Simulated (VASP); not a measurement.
# Cu (Fm-3m) in VASP: a series of runs, part 2 of 2

VASP 6.6.1. The steps go on from the part before.

## Step 3: Single point, r2SCAN+D4

This run uses another cell than the first one, of 11.29 Å³/atom.

File POSCAR:

```
Cu
1.0
    0.0000000000      1.7805268636      1.7805268636
    1.7805268636      0.0000000000      1.7805268636
    1.7805268636      1.7805268636      0.0000000000
Cu
1
Direct
    0.0000000000      0.0000000000      0.0000000000
```

File INCAR.step1:

```
  PREC = Accurate
  ENCUT = 660
  ISMEAR = 1
  SIGMA = 0.1
  LREAL = False
  LASPH = True
  NELM = 120
  NBANDS = 12
  GGA = PE
  ALGO = Normal
  EDIFF = 1E-5
  LWAVE = True
  LCHARG = False
  GGA_COMPAT = False
```

File INCAR.step2:

```
  PREC = Accurate
  ENCUT = 660
  EDIFF = 1E-6
  ISMEAR = 1
  SIGMA = 0.1
  LREAL = False
  LASPH = True
  NELM = 120
  ALGO = Normal
  ISIF = 2
  LWAVE = False
  LCHARG = False
  METAGGA = R2SCAN
  LMIXTAU = True
  IVDW = 13
  VDW_S6 = 1.0
  VDW_S8 = 0.6018749
  VDW_A1 = 0.51559235
  VDW_A2 = 5.77342911
  NBANDS = 12
  ISTART = 1
  GGA_COMPAT = False
```

File KPOINTS:

```
Automatic mesh
0
Gamma
  14 14 14
```

Potentials or basis: VASP PAW PBE potentials, release 64 (Cu).

Launch:

```sh
cat potpaw_PBE.64/Cu/POTCAR > POTCAR
cp INCAR.step1 INCAR
mpirun -np 1 vasp_std > vasp.out
cp INCAR.step2 INCAR
mpirun -np 1 vasp_std > vasp.out
```

OUTCAR:

```text
PREC = Accurate
   ENCUT = 660
   EDIFF = 1E-6
   ISMEAR = 1
   LREAL = False
   LASPH = True
   NELM = 120
   ISIF = 2
   METAGGA = R2SCAN
   IVDW = 13
   ISTART = 1

 ion  position               nearest neighbor table
   1  0.000  0.000  0.000-

  LATTYP: Found a face centered cubic cell.
 ALAT       =     3.5610537272

  Lattice vectors:

 A1 = (   0.0000000000,   1.7805268636,   1.7805268636)
 A2 = (   1.7805268636,   0.0000000000,   1.7805268636)
 A3 = (   1.7805268636,   1.7805268636,   0.0000000000)

Analysis of symmetry for initial positions (statically):
=====================================================================
 Subroutine PRICEL returns:
 Original cell was already a primitive cell.

 Routine SETGRP: Setting up the symmetry group for a
 face centered cubic supercell.

 Subroutine GETGRP returns: Found 48 space group operations
 (whereof 48 operations were pure point group operations)
 out of a pool of 48 trial point group operations.

The static configuration has the point symmetry O_h .

Analysis of symmetry for dynamics (positions and initial velocities):
=====================================================================
 Subroutine PRICEL returns:
 Original cell was already a primitive cell.

 Routine SETGRP: Setting up the symmetry group for a
 face centered cubic supercell.

 Subroutine GETGRP returns: Found 48 space group operations
 (whereof 48 operations were pure point group operations)
 out of a pool of 48 trial point group operations.

The dynamic configuration has the point symmetry O_h .

 Subroutine INISYM returns: Found 48 space group operations
 (whereof 48 operations are pure point group operations),
 and found     1 'primitive' translations

----------------------------------------------------------------------------------------

                                     Primitive cell

  volume of cell :      11.2895

[... 112 lines left out ...]
   LHFCALC =     F    Hartree Fock is set to
   AEXX    =    0.0000 exact exchange contribution
   IVDW    =    13    specifies the selected vdW correction
   LEPSILON=     F    determine dielectric tensor
   LRPA    =     F    only Hartree local field effects (RPA)
 non-spin polarized calculation
 Methfessel and Paxton  Order N= 1 SIGMA  =   0.10
  energy-cutoff  :      660.00
  volume of cell :       11.29
 maximum number of plane-waves:       448
 NGX is ok and might be reduce to    24

 number of electron      11.0000002 magnetization

 Free energy of the ion-electron system (eV)
  ---------------------------------------------------
  ext. energy  EPLUGINS =         0.00000000
  ---------------------------------------------------
  free energy    TOTEN  =       -10.82537351 eV

  energy without entropy =      -10.82538702  energy(sigma->0) =      -10.82537801

 E-fermi :   7.9338     XC(G=0): -14.0497

 val. band max:        7.8533789382   @ k =   0.5000   0.2857   0.1429
 cond. band min:       7.9843335718   @ k =   0.5000   0.2143   0.0714
 fundamental gap:      0.1309546336
 Fermi energy:         7.9337852781

 k-point     1 :       0.0000    0.0000    0.0000
  band No.  band energies     occupation
      1      -2.0644      2.00000
      2       4.6883      2.00000
      3       4.6883      2.00000
      4       4.6883      2.00000
      5       5.5646      2.00000
      6       5.5646      2.00000
      7      31.7209      0.00000
      8      35.1175      0.00000
      9      35.1175      0.00000
     10      35.1175      0.00000
     11      37.5506      0.00000
     12      37.5506      0.00000
[... 331 lines left out ...]
 k-point    24 :       0.2857    0.1429    0.0000
  band No.  band energies     occupation
      1       0.6292      2.00000
      2       4.1124      2.00000
      3       4.8366      2.00000
      4       5.0922      2.00000
      5       5.6066      2.00000
      6       5.8699      2.00000
      7      22.4933      0.00000
      8      28.1603      0.00000
      9      29.2662      0.00000
     10      31.5257      0.00000
     11      36.4954      0.00000
     12      41.2311      0.00000

 [... further k-points ...]

------------------------ aborting loop because EDIFF is reached ----------------------------------------

  DFT-D4 for vdW energy calculation

  Edisp (eV):   -0.20090

  FORCE on cell =-STRESS in cart. coord.  units (eV):
  Direction    XX          YY          ZZ          XY          YZ          ZX
  --------------------------------------------------------------------------------------
  -------------------------------------------------------------------------------------
  Total       0.03068     0.03068     0.03068     0.00000     0.00000     0.00000
  in kB       4.35445     4.35445     4.35445     0.00000     0.00000     0.00000
  external pressure =        4.35 kB  Pullay stress =        0.00 kB

 VOLUME and BASIS-vectors are now :
 -----------------------------------------------------------------------------
  energy-cutoff  :      660.00
  volume of cell :       11.29
      direct lattice vectors                 reciprocal lattice vectors
     0.000000000  1.780526864  1.780526864    -0.280815758  0.280815758  0.280815758
     1.780526864  0.000000000  1.780526864     0.280815758 -0.280815758  0.280815758
     1.780526864  1.780526864  0.000000000     0.280815758  0.280815758 -0.280815758

 POSITION                                       TOTAL-FORCE (eV/Angst)
 -----------------------------------------------------------------------------------
      0.00000      0.00000      0.00000        -0.000000     -0.000000      0.000000
 -----------------------------------------------------------------------------------
    total drift:                                0.000000      0.000000     -0.000000

  FREE ENERGIE OF THE ION-ELECTRON SYSTEM (eV)
  ---------------------------------------------------
  free  energy   TOTEN  =       -11.0262685492 eV

  energy  without entropy=      -11.0262820616  energy(sigma->0) =      -11.02627305
```

OUTCAR.step1:

```text
PREC = Accurate
   ENCUT = 660
   ISMEAR = 1
   LREAL = False
   LASPH = True
   NELM = 120
[... 575 lines left out ...]

 POSITION                                       TOTAL-FORCE (eV/Angst)
 -----------------------------------------------------------------------------------
      0.00000      0.00000      0.00000         0.000000      0.000000      0.000000
 -----------------------------------------------------------------------------------
    total drift:                               -0.000000      0.000000      0.000000

  FREE ENERGIE OF THE ION-ELECTRON SYSTEM (eV)
  ---------------------------------------------------
  free  energy   TOTEN  =        -3.7066201912 eV

  energy  without entropy=       -3.7066285810  energy(sigma->0) =       -3.70662299
```

OSZICAR.step1:

```text
N       E                     dE             d eps       ncg     rms          rms(c)
DAV:   1     0.457344602180E+02    0.45734E+02   -0.62376E+03  2860   0.186E+03
DAV:   2    -0.313713640392E+01   -0.48872E+02   -0.45708E+02  2588   0.225E+02
DAV:   3    -0.461308859538E+01   -0.14760E+01   -0.14684E+01  2924   0.432E+01
DAV:   4    -0.462176369909E+01   -0.86751E-02   -0.86734E-02  2864   0.295E+00
DAV:   5    -0.462183827460E+01   -0.74576E-04   -0.74574E-04  2964   0.276E-01    0.772E+00
DAV:   6    -0.404862706293E+01    0.57321E+00   -0.13851E+01  2976   0.724E+01    0.361E+00
DAV:   7    -0.372047024948E+01    0.32816E+00   -0.20686E+00  2988   0.280E+01    0.611E-01
DAV:   8    -0.370808108362E+01    0.12389E-01   -0.42868E-03  2896   0.914E-01    0.287E-01
DAV:   9    -0.370661747287E+01    0.14636E-02   -0.88049E-03  3120   0.168E+00    0.283E-02
DAV:  10    -0.370662019124E+01   -0.27184E-05   -0.31646E-05  2756   0.932E-02
   1 F= -.37066202E+01 E0= -.37066230E+01  d E =0.838980E-05
```

It took 98 s on 1 thread of Intel Xeon 8259CL, shared host; peak memory 0.16 GiB.

Results:

- Free energy: -11.0263 eV
- Pressure: 0.4 GPa
- Band gap on the k mesh: zero (an odd number of electrons rules out a gap without spin polarisation)
- Dispersion energy per atom: -0.201 eV

Levels at points of the mesh, in eV from the Fermi level:
```csv
k point,band 4,band 5,band 6,band 7,band 8,band 9
"(0.00, 0.00, 0.00)",-3.25,-2.37,-2.37,23.79,27.18,27.18
"(0.50, 0.00, 0.00)",-1.74,-1.74,-1.15,4.24,22.27,23.91
"(0.50, 0.50, 0.00)",-1.58,-1.58,1.59,7.79,14.16,14.16
```

Caveat: the PAW data sets were made with another functional, which shifts forces and pressure a little.

## Step 4: Single point, r2SCAN

This run uses another cell than the first one, of 11.45 Å³/atom.

File POSCAR:

```
Cu
1.0
    0.0000000000      1.7887916541      1.7887916541
    1.7887916541      0.0000000000      1.7887916541
    1.7887916541      1.7887916541      0.0000000000
Cu
1
Direct
    0.0000000000      0.0000000000      0.0000000000
```

File INCAR.step1:

```
PREC     = Accurate       # precision mode
ENCUT    = 660            # plane-wave cutoff, eV
ISMEAR   = 1              # smearing method
SIGMA    = 0.1            # smearing width, eV
LREAL    = False          # projectors in reciprocal space
LASPH    = True           # aspherical terms in the spheres
NELM     = 120            # most SCF steps
NBANDS   = 12             # bands
GGA      = PE             # functional
ALGO     = Normal         # electronic algorithm
EDIFF    = 1E-5           # SCF threshold, eV
LWAVE    = True           # write WAVECAR
LCHARG   = False          # write CHGCAR
GGA_COMPAT= False
```

File INCAR.step2:

```
PREC     = Accurate       # precision mode
ENCUT    = 660            # plane-wave cutoff, eV
EDIFF    = 1E-6           # SCF threshold, eV
ISMEAR   = 1              # smearing method
SIGMA    = 0.1            # smearing width, eV
LREAL    = False          # projectors in reciprocal space
LASPH    = True           # aspherical terms in the spheres
NELM     = 120            # most SCF steps
ALGO     = Normal         # electronic algorithm
ISIF     = 2              # what is computed and relaxed
LWAVE    = False          # write WAVECAR
LCHARG   = True           # write CHGCAR
METAGGA  = R2SCAN         # meta-GGA
LMIXTAU  = True         
LELF     = True           # ELF
LVHAR    = True         
NBANDS   = 12             # bands
ISTART   = 1            
GGA_COMPAT= False
```

File KPOINTS:

```
regular mesh
0
Gamma
  14 14 14
```

Launch:

```sh
cat potpaw_PBE.64/Cu/POTCAR > POTCAR
cp INCAR.step1 INCAR
mpirun -np 1 vasp_std > vasp.out
cp INCAR.step2 INCAR
mpirun -np 1 vasp_std > vasp.out
```

Wall time 99 s (1 thread of Intel Xeon 8259CL, shared host); peak memory 0.16 GiB.

The run converged. Its results:

```yaml
Free_energy: -10.8272 eV
Pressure: 0.4 GPa
Band_gap_on_the_k_mesh: zero (an odd number of electrons rules out a gap without spin polarisation)
```

Levels at points of the mesh, in eV from the Fermi level:
```csv
k point,band 3,band 4,band 5,band 6,band 7,band 8,band 9,band 10
"(0.00, 0.00, 0.00)",-3.19,-3.19,-2.34,-2.34,23.68,26.96,26.96,26.96
"(0.50, 0.00, 0.00)",-3.24,-1.72,-1.72,-1.10,4.17,22.17,23.69,23.69
"(0.50, 0.50, 0.00)",-1.75,-1.56,-1.56,1.60,7.70,14.05,14.05,18.49
```

Caveat: the PAW data sets were made with another functional, which shifts forces and pressure a little.

## Step 5: Overview

| level | cell | cutoff (eV) | gap on the mesh (eV) | pressure (GPa) |
| --- | --- | --- | --- | --- |
| PBE+D4 | a = 2.527 Å, angles 60.0°, 1 atom | 600 | none | 0.6 |
| r2SCAN+D4 | a = 2.518 Å, angles 60.0°, 1 atom | 660 | none | 0.4 |
| r2SCAN | a = 2.530 Å, angles 60.0°, 1 atom | 660 | none | 0.4 |

Alike in all rows: task single point; potentials or basis VASP PAW PBE potentials, release 64 (Cu); no spin polarisation; k mesh 14 × 14 × 14; smearing methfessel-paxton 0.1 eV.

Caveats: the PAW data sets were made with another functional, which shifts forces and pressure a little (at least some runs).

Total energies depend on the potentials used, so only differences within one code and one set of settings carry meaning.

The gap in the log of VASP goes by the Fermi energy; the results here count the filled bands.